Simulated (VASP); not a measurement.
# SnAs: relaxation of cell and atoms with LDA

SnAs:

```
Sn As
1.0
     0.00000    2.84050    2.84050
     2.84050    0.00000    2.84050
     2.84050    2.84050    0.00000
Sn As
1 1
Direct
  0.00000 0.00000 0.00000
  0.50000 0.50000 0.50000
```

```
Program                : VASP 6.6.1
Task                   : relaxation of cell and atoms
Functional             : LDA
Potentials or basis    : VASP PAW LDA potentials, release 64 (Sn_d, As)
Cutoff                 : 500 eV
k mesh                 : 12 × 12 × 12
Occupations            : gaussian, width 0.1 eV
Spin                   : no spin polarisation
Dipole correction      : no
Further INCAR settings : ALGO = Normal; EDIFF = 1e-07; IBRION = 2; EDIFFG = -0.005; NSW = 100; ISIF = 3
```

| Quantity | Value |
| --- | --- |
| Relaxed volume | 22.83 Å³/atom |
| Relaxed cell | a = 4.012 Å, b = 4.012 Å, c = 4.012 Å, α = 60.00°, β = 60.00°, γ = 60.00° |
| Space group after relaxing (to 0.1 Å) | Fm-3m (No. 225) |
| Energy gained by relaxing | 0.1 meV/atom |
| Ionic steps | 3 |
| Pressure after relaxing | 0.0 GPa |
| Band gap on the k mesh | zero (an odd number of electrons rules out a gap without spin polarisation) |

Step by step:
| step | energy change (eV) | largest force (eV/Å) | pressure (GPa) | volume (Å³) |
| --- | --- | --- | --- | --- |
| 1 | 0.0000 | 0.0000 | -0.33 | 45.84 |
| 2 | -0.0001 | 0.0000 | 0.21 | 45.52 |
| 3 | -0.0002 | 0.0000 | 0.00 | 45.66 |

Final structure:
```cif
data_structure
_symmetry_space_group_name_H-M 'P 1'
_symmetry_Int_Tables_number 1
_cell_length_a 4.0118
_cell_length_b 4.0118
_cell_length_c 4.0118
_cell_angle_alpha 60.000
_cell_angle_beta 60.000
_cell_angle_gamma 60.000
_cell_volume 45.66
loop_
_atom_site_label
_atom_site_type_symbol
_atom_site_fract_x
_atom_site_fract_y
_atom_site_fract_z
_atom_site_occupancy
Sn1 Sn 0.00000 0.00000 0.00000 1
As1 As 0.50000 0.50000 0.50000 1
```

Levels at points of the mesh, in eV from the Fermi level:
| k point | band 7 | band 8 | band 9 | band 10 | band 11 | band 12 | band 13 |
| --- | --- | --- | --- | --- | --- | --- | --- |
| (0.00, 0.00, 0.00) | -2.64 | -1.17 | -1.17 | -1.17 | 5.48 | 5.48 | 5.48 |
| (0.50, 0.00, 0.00) | -8.71 | -0.66 | -0.66 | 0.82 | 1.29 | 1.29 | 2.43 |
| (0.50, 0.50, 0.00) | -6.02 | -5.65 | -3.43 | -3.43 | 2.66 | 7.60 | 7.60 |

It took 74 s on 1 thread of Intel Xeon 8481C (shared host), peak memory 0.19 GiB.

Caveat: spin-orbit coupling is left out, which moves the levels of the heavy elements; an odd number of electrons without spin polarisation forces a metal; a magnetic or distorted state may lie lower. LDA usually gives volumes a few per cent too small.
